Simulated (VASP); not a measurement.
Wanted: the native input for a VASP 6.6.1 run.

```yaml
Task: relaxation of cell and atoms
Functional: revPBE
Potentials_or_basis: VASP PAW PBE potentials, release 64 (C, Be)
Cutoff: 600 eV
k_mesh: 7 × 7 × 7
Occupations: gaussian, width 0.03 eV
Spin: no spin polarisation
Tolerance_level: standard
Purpose: cell
Passes: 2
Further_INCAR_settings: ALGO = Normal; EDIFF = 1e-06
```

The system is Be2C.

```
C Be
1.0
     0.00000    2.17934    2.17934
     2.17934    0.00000    2.17934
     2.17934    2.17934    0.00000
C Be
1 2
Direct
  0.00000 0.00000 0.00000
  0.75000 0.75000 0.75000
  0.25000 0.25000 0.25000
```

These files were run (other wordings do the same):

POSCAR

```
Be2C
1.0
    0.0000000000      2.1793381662      2.1793381662
    2.1793381662      0.0000000000      2.1793381662
    2.1793381662      2.1793381662      0.0000000000
C Be
1 2
Direct
    0.0000000000      0.0000000000      0.0000000000
    0.7500000000      0.7500000000      0.7500000000
    0.2500000000      0.2500000000      0.2500000000
```

INCAR.step1

```
GGA      = RE             # functional
ISMEAR   = 0              # smearing method
SIGMA    = 0.03           # smearing width, eV
LWAVE    = False          # write WAVECAR
LCHARG   = False          # write CHGCAR
NSW      = 80             # ionic steps
PREC     = Accurate       # precision mode
LASPH    = True           # aspherical terms in the spheres
LREAL    = False          # projectors in reciprocal space
ALGO     = Normal         # electronic algorithm
EDIFF    = 1E-6           # SCF threshold, eV
NELM     = 120            # most SCF steps
GGA_COMPAT= False        
IBRION   = 2              # ionic algorithm
ISIF     = 3              # what is computed and relaxed
EDIFFG   = -0.005         # ionic threshold
NELMIN   = 4            
ENCUT    = 600            # plane-wave cutoff, eV
EFERMI   = MIDGAP       
POTIM    = 0.5            # step
```

INCAR.step3

```
GGA      = RE             # functional
ISMEAR   = 0              # smearing method
SIGMA    = 0.03           # smearing width, eV
LWAVE    = False          # write WAVECAR
LCHARG   = False          # write CHGCAR
PREC     = Accurate       # precision mode
LASPH    = True           # aspherical terms in the spheres
LREAL    = False          # projectors in reciprocal space
ALGO     = Normal         # electronic algorithm
EDIFF    = 1E-6           # SCF threshold, eV
NELM     = 120            # most SCF steps
GGA_COMPAT= False        
ISIF     = 2              # what is computed and relaxed
ENCUT    = 600            # plane-wave cutoff, eV
EFERMI   = MIDGAP
```

KPOINTS

```
Automatic mesh
0
Gamma
  7 7 7
  0 0 0
```

Potentials or basis: VASP PAW PBE potentials, release 64 (C, Be).

Run with:

```sh
$ cat potpaw_PBE.64/C/POTCAR potpaw_PBE.64/Be/POTCAR > POTCAR
$ cp INCAR.step1 INCAR
$ cp POSCAR.step1 POSCAR
$ mpirun -np 1 vasp_std > vasp.out
$ cp CONTCAR POSCAR
$ mpirun -np 1 vasp_std > vasp.out
$ cp CONTCAR POSCAR
$ cp INCAR.step3 INCAR
$ mpirun -np 1 vasp_std > vasp.out
```

Results of the run:

| Property | Result |
| --- | --- |
| Relaxed volume | 6.88 Å³/atom |
| Relaxed cell | a = 3.079 Å, b = 3.079 Å, c = 3.079 Å, α = 60.00°, β = 60.00°, γ = 60.00° |
| Space group after relaxing (to 0.1 Å) | Fm-3m (No. 225) |
| Energy gained by relaxing | 0.0 meV/atom |
| Ionic steps | 4 |
| Pressure after relaxing | 0.0 GPa |
| Band gap on the k mesh | 1.37 eV (least direct gap 4.15 eV) |

Caveat: the PAW data sets were made with another functional, which shifts forces and pressure a little; an odd mesh through Γ misses points on the zone boundary, where band edges can lie.

It took 16 s on 1 thread of Intel(R) Xeon(R) 6975P-C (Granite Rapids), on a shared host, peak memory 0.15 GiB.
